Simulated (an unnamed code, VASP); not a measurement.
**TaN in VASP and in the unnamed code**

Contents of INCAR:

```
PREC     = Accurate       # precision mode
ENCUT    = 520            # plane-wave cutoff, eV
EDIFF    = 1E-7           # SCF threshold, eV
ISMEAR   = 0              # smearing method
SIGMA    = 0.15           # smearing width, eV
LREAL    = False          # projectors in reciprocal space
LASPH    = True           # aspherical terms in the spheres
NELM     = 60             # most SCF steps
ALGO     = Normal         # electronic algorithm
ISIF     = 2              # what is computed and relaxed
LWAVE    = False          # write WAVECAR
LCHARG   = False          # write CHGCAR
GGA      = PE             # functional
NBANDS   = 24             # bands
```

The input KPOINTS:

```
Automatic mesh
0
Gamma
  18 18 8
```

File POSCAR:

```
TaN
1.0
    3.1908259578      0.0000000000      0.0000000000
   -1.5954129789      2.7633363385      0.0000000000
    0.0000000000      0.0000000000      6.4314288005
Ta N
2 2
Direct
    0.3333333333      0.6666666667      0.0304880884
    0.6666666667      0.3333333333      0.5304880884
    0.3333333333      0.6666666667      0.3545119116
    0.6666666667      0.3333333333      0.8545119116
```

Input for the unnamed code:

```yaml
crystal:
  lattice:
    - [3.1908259578, 0.0, 0.0]
    - [-1.5954129789, 2.7633363385, 0.0]
    - [0.0, 0.0, 6.4314288005]
  atoms:
    - { symbol: Ta, position: [0.3333333333, 0.6666666667, 0.0304880884] }
    - { symbol: Ta, position: [0.6666666667, 0.3333333333, 0.5304880884] }
    - { symbol: "N", position: [0.3333333333, 0.6666666667, 0.3545119116] }
    - { symbol: "N", position: [0.6666666667, 0.3333333333, 0.8545119116] }
basis:
  ecutwfc: 520.0
kpoints:
  mp_grid: { grid: [18, 18, 8] }
hamiltonian:
  xc: pbe
  pseudopotentials: { kind: paw, paw: { folder: soft_1 } }
scf:
  occupations: { method: gaussian, width: 0.15 }
output:
  forces: true
  stress: true
  eigenvalues: true
```

Alike in both runs: task single point; functional PBE; k mesh 18 × 18 × 8; occupations gaussian, width 0.15 eV; no spin polarisation.

|  | VASP | unnamed code |
| --- | --- | --- |
| version | VASP 6.6.1 | unnamed code |
| potentials or method | VASP PAW PBE potentials, release 64 (Ta_pv, N) | scalar-relativistic, plane waves, PAW |
| plane-wave cutoff (eV) | 520 | 520 |
| valence electrons in the cell | 32 | 36 |

VASP gave:

| Property | Result |
| --- | --- |
| gap on the k mesh at the Fermi level (eV) | none |
| pressure (GPa) | -17.9 |
| traceless stress, the component that is largest in VASP (GPa) | -11.89 |
| rms of the force components (eV/Å) | 0.296 |

**Question.** Estimate the unnamed code's values.

**Answer.** gap on the k mesh at the Fermi level (eV): none; pressure (GPa): -18.3; traceless stress, the component that is largest in VASP (GPa): -12.07; rms of the force components (eV/Å): 0.297.

Atom by atom the forces differ by 0.001 eV/Å (rms over components). A gap of «none» marks a metal or a gap that the smearing closes. VASP's potentials hold 32 valence electrons a cell and the unnamed code's 36, so a difference there can come from the potentials and not from the codes.

Spin-orbit coupling is off throughout.

Cost of the runs:

|  | VASP | unnamed code |
| --- | --- | --- |
| wall time | not given | 24 s |
| run on | 1 core | 2 threads |
| processor | Intel Xeon 6975P-C (Granite Rapids) | Arm Neoverse N1 |
| launch command | `mpirun -np 1 vasp_std > vasp.out` | `dft run input.yaml --threads 2 --pin off --max-ram 4096MiB --backend cpu --events-out ev --progress --plain --runs-dir out` |

Each time is that of a single run on a shared host, so it is rough. A time includes anything else that the run computed. The unnamed code was a development build.
